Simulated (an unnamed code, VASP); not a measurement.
Al3GaN4 in VASP and in the unnamed code

```
CELL_PARAMETERS angstrom
-5.03808 0.00000 -0.00006
0.00000 -3.12495 0.00000
-0.00660 0.00000 12.32079
ATOMIC_POSITIONS crystal
Al 0.49991 0.50000 0.73262
Al 0.49983 0.50000 0.29349
Al 0.99936 0.50000 0.14755
Al 0.99944 0.50000 0.58667
Al 0.99914 0.00000 0.80481
Al 0.99906 0.00000 0.36568
Ga 0.50052 0.00000 0.07347
Ga 0.50060 0.00000 0.51260
N 0.88931 0.00000 0.07352
N 0.88938 0.00000 0.51264
N 0.87745 0.50000 0.73257
N 0.87738 0.50000 0.29344
N 0.37461 0.50000 0.15009
N 0.37469 0.50000 0.58921
N 0.37673 0.00000 0.80227
N 0.37665 0.00000 0.36314
```

Alike in both runs: task single point; functional r2SCAN; k mesh 5 × 7 × 2; occupations gaussian, width 0.05 eV; no spin polarisation.

```csv
,VASP,unnamed code
version,VASP 6.6.1,unnamed code
potentials or method,"VASP PAW PBE potentials, release 64 (Al, Ga_d, N)","scalar-relativistic, plane waves, PAW"
plane-wave cutoff (eV),520,500
valence electrons in the cell,84,84
```

```csv
,VASP,unnamed code,unnamed code less VASP
gap on the k mesh at the Fermi level (eV),1.87,1.88,+0.005
least direct gap on the mesh (eV),1.99,1.99,+0.002
pressure (GPa),-4.3,-4.3,0.00
"traceless stress, the component that is largest in VASP (GPa)",3.46,3.38,-0.077
rms of the force components (eV/Å),0.630,0.640,+0.0097
```

VASP's potentials were made for PBE, not for r2SCAN. Atom by atom the forces differ by 0.030 eV/Å (rms over components).

Run times:

|  | VASP | unnamed code |
| --- | --- | --- |
| wall time | not given | 30 s |
| run on | 1 core | 2 threads |
| processor | AMD EPYC 9R45 (Zen 5) | Arm Neoverse V1 |
| launch command | `mpirun -np 1 vasp_std > vasp.out` | `dft run input.yaml --threads 2 --pin off --max-ram 5120MiB --backend cpu --events-out ev --progress --plain --runs-dir out` |

Each run was timed once on a host shared with other jobs, which can slow it. A run may also have computed things that aren't shown. The unnamed code was a development build. These times show the scale of the cost.
